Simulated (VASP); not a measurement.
# Mg2Al3GaO8 (P1) in VASP: settings compared

The runs below take Mg2Al3GaO8 through single point, with r2SCAN, PBEsol.

Program: VASP 6.6.1. These are calculated values, not measurements. Logs are shortened: lines on timing, memory, paths and dates and some standing lists are left out, and cuts for length are marked.

**1. The cell of the first run**

The typed cell holds 56 atoms: a = 8.171 Å, b = 8.171 Å, c = 8.171 Å, α = 90.00°, β = 90.00°, γ = 90.00°.

**2. Single point, r2SCAN**

POSCAR reads:

```
Mg2Al3GaO8
1.0
    8.1709950000      0.0000000000      0.0000000000
    0.0000000000      8.1709950000      0.0000000000
    0.0000000000      0.0000000000      8.1709950000
Mg Ga O Al
8 4 32 12
Direct
    0.8751590000      0.3744580000      0.3781050000
    0.3751940000      0.8746070000      0.3783330000
    0.3749160000      0.3744570000      0.8712400000
    0.1229460000      0.1245370000      0.1260850000
    0.8751480000      0.8743340000      0.8712500000
    0.6265970000      0.6244460000      0.1261190000
    0.6262770000      0.1244420000      0.6225360000
    0.1228800000      0.6244550000      0.6225410000
    0.5027870000      0.9993120000      0.9965670000
    0.9984340000      0.4978970000      0.0009140000
    0.2500080000      0.7495050000      0.9996990000
    0.5010770000      0.2511410000      0.2509110000
    0.5183060000      0.0082660000      0.2405880000
    0.7447600000      0.2347110000      0.2342330000
    0.5181580000      0.2404980000      0.0079680000
    0.7446960000      0.0140080000      0.0141790000
    0.0141150000      0.5155020000      0.2450690000
    0.2343870000      0.7357240000      0.2440490000
    0.0080660000      0.7398550000      0.0176320000
    0.2406280000      0.5073070000      0.0186290000
    0.0136580000      0.0121590000      0.7337340000
    0.2345000000      0.2357790000      0.7353250000
    0.0127610000      0.2348050000      0.5137760000
    0.2354020000      0.0149750000      0.5119090000
    0.2569580000      0.2653510000      0.2665480000
    0.4842400000      0.4937180000      0.2672620000
    0.4841270000      0.2661460000      0.4932660000
    0.2631500000      0.4859250000      0.4886610000
    0.5128650000      0.5139380000      0.7347040000
    0.7364640000      0.7348240000      0.7344500000
    0.5148450000      0.7356450000      0.5127950000
    0.7346330000      0.5129390000      0.5128530000
    0.7646300000      0.7631700000      0.2644560000
    0.9877520000      0.9849810000      0.2652620000
    0.9847550000      0.7642640000      0.4875860000
    0.7644980000      0.9859520000      0.4855550000
    0.7635120000      0.2620140000      0.7615950000
    0.9835500000      0.4836230000      0.7564060000
    0.9849540000      0.2562460000      0.9823140000
    0.7567790000      0.4828390000      0.9835680000
    0.2641990000      0.7641980000      0.7554820000
    0.4849130000      0.9836670000      0.7533820000
    0.4921390000      0.7580370000      0.9803260000
    0.2600070000      0.9916660000      0.9813710000
    0.7519130000      0.2481850000      0.9976390000
    0.7535760000      0.9989130000      0.2501210000
    0.9998310000      0.9995460000      0.4995900000
    0.4988390000      0.5010490000      0.5012360000
    0.2481330000      0.2505920000      0.5012010000
    0.2487640000      0.5007750000      0.2545720000
    0.7498830000      0.7494790000      0.4994940000
    0.2492460000      0.9999640000      0.7458910000
    0.7482000000      0.4982710000      0.7477740000
    0.9994750000      0.7501340000      0.2533810000
    0.9987760000      0.2477720000      0.7476550000
    0.5004160000      0.7488460000      0.7458410000
```

INCAR.step1 reads:

```
SYSTEM = Mg2Al3GaO8
PREC = Accurate ; ENCUT = 660
ISMEAR = -1 ; SIGMA = 0.05
LREAL = Auto ; LASPH = .True.
NELM = 120 ; NBANDS = 182
GGA = PE ; ALGO = Normal
EDIFF = 1E-5 ; LWAVE = .True.
LCHARG = .False. ; GGA_COMPAT = .False.
```

INCAR.step2 reads:

```
SYSTEM = Mg2Al3GaO8
PREC = Accurate ; ENCUT = 660
EDIFF = 1E-6 ; ISMEAR = -1
SIGMA = 0.05 ; LREAL = Auto
LASPH = .True. ; NELM = 120
ALGO = Normal ; ISIF = 2
LWAVE = .False. ; LCHARG = .False.
METAGGA = R2SCAN ; LMIXTAU = .True.
NBANDS = 182 ; ISTART = 1
GGA_COMPAT = .False.
```

KPOINTS reads:

```
regular mesh
0
Gamma
  1 1 1
  0 0 0
```

Potentials or basis: VASP PAW PBE potentials, release 64 (Mg, Ga_d, O, Al).

On the command line:

```console
> cat potpaw_PBE.64/Mg/POTCAR potpaw_PBE.64/Ga_d/POTCAR potpaw_PBE.64/O/POTCAR potpaw_PBE.64/Al/POTCAR > POTCAR
> cp INCAR.step1 INCAR
> mpirun -np 1 vasp_gam > vasp.out
> cp INCAR.step2 INCAR
> mpirun -np 1 vasp_gam > vasp.out
```

OUTCAR:

```text
SYSTEM = Mg2Al3GaO8
   PREC = Accurate
   ENCUT = 660
   EDIFF = 1E-6
   ISMEAR = -1
   LREAL = Auto
   LASPH = .True.
   NELM = 120
   ISIF = 2
   METAGGA = R2SCAN
   ISTART = 1

 ion  position               nearest neighbor table
   1  0.875  0.374  0.378-  23 1.95  17 1.95  32 1.95  14 1.95  55 3.35  53 3.35  49 3.37  50 3.38
                            47 3.38  51 3.38  54 3.39  46 3.39  48 3.40  45 3.43   8 3.50   7 3.51
   2  0.375  0.875  0.378-  31 1.95  24 1.95  18 1.95  13 1.96  56 3.33  52 3.34  48 3.37  51 3.38
                            50 3.38  47 3.38  54 3.39  49 3.39  46 3.42   7 3.52   8 3.52   6 3.56
   3  0.375  0.374  0.871-  29 1.95  15 1.95  20 1.96  22 1.96  48 3.35  49 3.35  53 3.37  56 3.39
                            52 3.39  55 3.40  45 3.41  50 3.46   7 3.54   8 3.54   6 3.57   4 3.57
   4  0.123  0.125  0.126-  39 1.95  34 1.95  44 1.96  25 1.96  46 3.35  45 3.36  47 3.37  54 3.39
                            49 3.39  55 3.41  50 3.41  52 3.43   1 3.54   5 3.55   2 3.56   3 3.57
   5  0.875  0.874  0.871-  16 1.95  21 1.95  19 1.95  30 1.96  47 3.36  51 3.36  55 3.37  45 3.38
                            52 3.38  56 3.39  53 3.40  46 3.41  54 3.44   8 3.52   7 3.53   4 3.55
   6  0.627  0.624  0.126-  43 1.95  26 1.96  40 1.96  33 1.96  51 3.37  54 3.38  46 3.39  48 3.39
                            45 3.41  53 3.41  50 3.41  56 3.43   1 3.54   5 3.55   2 3.56   3 3.57
   7  0.626  0.124  0.623-  42 1.95  27 1.95  36 1.95  37 1.95  55 3.37  47 3.37  53 3.37  46 3.38
                            51 3.38  45 3.39  56 3.39  48 3.40  52 3.40  49 3.40   1 3.51   2 3.52
   8  0.123  0.624  0.623-  28 1.95  35 1.95  38 1.95  41 1.95  50 3.33  54 3.34  51 3.37  49 3.37
                            47 3.38  48 3.38  53 3.39  52 3.39  55 3.40  56 3.40   1 3.50   5 3.52
   9  0.503  0.999  0.997-  15 1.98  43 1.98  16 1.99  44 1.99  42 2.00  13 2.00  45 2.88  56 2.90
                            11 2.90  52 2.91  46 2.91
  10  0.998  0.498  0.001-  19 1.98  39 1.98  40 1.98  20 1.99  17 2.00  38 2.00  45 2.87  11 2.91
                            53 2.91  55 2.91  50 2.91  54 2.92
  11  0.250  0.750  1.000-  19 1.98  43 1.99  44 1.99  20 1.99  41 2.00  18 2.00   9 2.90  10 2.91
                            50 2.91  54 2.91  56 2.91  52 2.91
  12  0.501  0.251  0.251-  27 1.99  13 1.99  26 1.99  15 1.99  14 2.00  25 2.00  48 2.89  50 2.90
                            49 2.91  45 2.91  46 2.92
  13  0.518  0.008  0.241-  46 1.93   2 1.96  12 1.99   9 2.00
  14  0.745  0.235  0.234-  46 1.93  45 1.94   1 1.95  12 2.00
  15  0.518  0.240  0.008-  45 1.91   3 1.95   9 1.98  12 1.99
  16  0.745  0.014  0.014-  45 1.92  46 1.93   5 1.95   9 1.99
  17  0.014  0.516  0.245-  54 1.92  50 1.92   1 1.95  10 2.00
  18  0.234  0.736  0.244-  54 1.92  50 1.93   2 1.95  11 2.00
[... 36 lines left out ...]
  50  0.249  0.501  0.255-  28 1.92  17 1.92  18 1.93  25 1.93  26 1.93  20 1.93  48 2.87  49 2.87
                            54 2.88  12 2.90  11 2.91  10 2.91   8 3.33   1 3.38   2 3.38   4 3.41
  51  0.750  0.749  0.499-  35 1.93  30 1.93  31 1.93  33 1.93  36 1.94  32 1.94  54 2.86  56 2.86
                            46 2.88  48 2.89  53 2.89  47 2.89   5 3.36   8 3.37   6 3.37   2 3.38
  52  0.249  1.000  0.746-  24 1.92  44 1.93  21 1.93  42 1.93  41 1.93  22 1.93  49 2.86  47 2.86
                            55 2.88  56 2.90   9 2.91  11 2.91   2 3.34   5 3.38   3 3.39   8 3.39
  53  0.748  0.498  0.748-  32 1.93  38 1.93  29 1.93  40 1.93  37 1.94  30 1.94  48 2.87  56 2.88
                            51 2.89  45 2.89  55 2.90  10 2.91   1 3.35   3 3.37   7 3.37   8 3.39
  54  0.999  0.750  0.253-  35 1.92  17 1.92  34 1.92  33 1.92  18 1.92  19 1.93  46 2.86  47 2.86
[... 250 lines left out ...]
   METAGGA = R2SCAN    functional components
   LHFCALC =     F    Hartree Fock is set to
   AEXX    =    0.0000 exact exchange contribution
   IVDW    =     0    specifies the selected vdW correction
   LEPSILON=     F    determine dielectric tensor
   LRPA    =     F    only Hartree local field effects (RPA)
 non-spin polarized calculation
  energy-cutoff  :      660.00
  volume of cell :      545.54
 maximum number of plane-waves:     10432
 NGX is ok and might be reduce to    70
   NGX = 35   NGY = 35   NGZ = 35

 number of electron     296.0000030 magnetization

 Free energy of the ion-electron system (eV)
  ---------------------------------------------------
  ext. energy  EPLUGINS =         0.00000000
  ---------------------------------------------------
  free energy    TOTEN  =      -522.36246993 eV

  energy without entropy =     -522.36246993  energy(sigma->0) =     -522.36246993

 E-fermi :   4.8262     XC(G=0): -11.6139

 val. band max:        3.5254235904   @ k =   0.0000   0.0000   0.0000
 cond. band min:       8.8634004908   @ k =   0.0000   0.0000   0.0000
 fundamental gap:      5.3379769004
 Fermi energy:         4.8262159066

 k-point     1 :       0.0000    0.0000    0.0000
  band No.  band energies     occupation
      1     -15.7886      2.00000
      2     -15.0590      2.00000
      3     -15.0499      2.00000
      4     -15.0353      2.00000
      5     -15.0331      2.00000
      6     -15.0208      2.00000
[... 152 lines left out ...]
    159      12.8815      0.00000
    160      13.0051      0.00000
 [bands above 160 left out]

------------------------ aborting loop because EDIFF is reached ----------------------------------------

  FORCE on cell =-STRESS in cart. coord.  units (eV):
  Direction    XX          YY          ZZ          XY          YZ          ZX
  --------------------------------------------------------------------------------------
  -------------------------------------------------------------------------------------
  Total       -7.2083819     -7.2589019     -7.2400894      1.4987243      1.7701592     -0.0140473
  in kB      -21.1701306    -21.3185015    -21.2632515      4.4015687      5.1987398     -0.0412553
  external PRESSURE =     -21.2506279 kB  Pullay stress =       0.0000000 kB

 VOLUME and BASIS-vectors are now :
 -----------------------------------------------------------------------------
  energy-cutoff  :      660.00
  volume of cell :      545.54
      direct lattice vectors                 reciprocal lattice vectors
     8.170995000  0.000000000  0.000000000     0.122384116  0.000000000  0.000000000
     0.000000000  8.170995000  0.000000000     0.000000000  0.122384116  0.000000000
     0.000000000  0.000000000  8.170995000     0.000000000  0.000000000  0.122384116

 POSITION                                       TOTAL-FORCE (eV/Angst)
 -----------------------------------------------------------------------------------
      7.15092      3.05969      3.08949         0.006478     -0.002758     -0.008779
      3.06571      7.14641      3.09136         0.001297     -0.014239      0.003714
      3.06344      3.05969      7.11890         0.011959     -0.004312      0.004712
      1.00459      1.01759      1.03024        -0.006408      0.006325     -0.008238
      7.15083      7.14418      7.11898         0.000130      0.004083      0.015318
      5.11992      5.10235      1.03052        -0.007516      0.005577     -0.008893
[... 48 lines left out ...]
      8.16099      2.02454      6.10909         0.003358     -0.022402     -0.015790
      4.08890      6.11882      6.09426         0.014602     -0.032404     -0.022964
 -----------------------------------------------------------------------------------
    total drift:                               -0.044376     -0.047491      0.008398

  FREE ENERGIE OF THE ION-ELECTRON SYSTEM (eV)
  ---------------------------------------------------
  free  energy   TOTEN  =      -522.3624699343 eV

  energy  without entropy=     -522.3624699343  energy(sigma->0) =     -522.36246993
```

Run time: 18 min. Hardware: 1 thread of Oxide Virtual Turin-like, shared host; peak memory 0.81 GiB.

What came out:

```yaml
Free_energy: -522.3625 eV
Pressure: -2.1 GPa
Largest_force: 0.120 eV/Å
Band_gap_on_the_k_mesh: 5.34 eV
```

Forces on the atoms (eV/Å):
```
Mg   0.006 -0.003 -0.009
Mg   0.001 -0.014  0.004
Mg   0.012 -0.004  0.005
Mg  -0.006  0.006 -0.008
Mg   0.000  0.004  0.015
Mg  -0.008  0.006 -0.009
Mg  -0.009  0.006  0.011
Mg   0.014  0.008 -0.005
Ga   0.020 -0.008 -0.013
Ga  -0.026 -0.033  0.003
Ga   0.009 -0.007 -0.003
Ga   0.004  0.029  0.019
O    0.037 -0.025  0.019
O    0.022 -0.028 -0.030
O    0.055  0.003 -0.017
O   -0.021  0.050  0.040
O    0.037  0.042 -0.003
O   -0.045 -0.032  0.012
O   -0.027  0.010  0.037
O    0.010 -0.026  0.040
O    0.053  0.050 -0.076
O   -0.044 -0.031 -0.042
O    0.048 -0.057  0.067
O   -0.053  0.063  0.054
O   -0.022  0.036  0.041
O   -0.060  0.008  0.056
O   -0.049  0.048  0.002
O    0.053 -0.059 -0.066
O    0.059  0.068 -0.079
O   -0.025 -0.028 -0.040
O    0.064 -0.059  0.073
O   -0.055  0.041  0.048
O    0.049  0.027  0.035
O   -0.059 -0.066  0.065
O   -0.063  0.053 -0.057
O    0.059 -0.041 -0.055
O    0.041  0.025  0.034
O   -0.028 -0.022 -0.004
O   -0.050  0.013 -0.041
O    0.014 -0.044 -0.033
O    0.024  0.032 -0.014
O   -0.033 -0.044  0.014
O    0.020 -0.006 -0.047
O   -0.012  0.023 -0.038
Al   0.017 -0.003 -0.023
Al   0.027 -0.021  0.010
Al   0.006 -0.001 -0.004
Al  -0.005  0.027  0.024
Al  -0.016  0.001  0.020
Al   0.009  0.002  0.016
Al  -0.008 -0.005  0.000
Al  -0.021  0.020 -0.022
Al  -0.030 -0.002 -0.016
Al  -0.017  0.022  0.028
Al   0.003 -0.022 -0.016
Al   0.015 -0.032 -0.023
```

Caveat: the k points lie up to 0.77 Å⁻¹ apart; the PAW data sets were made with another functional, which shifts forces and pressure a little. A k mesh can miss the band edges.

(Part 1 of 2 ends here.)
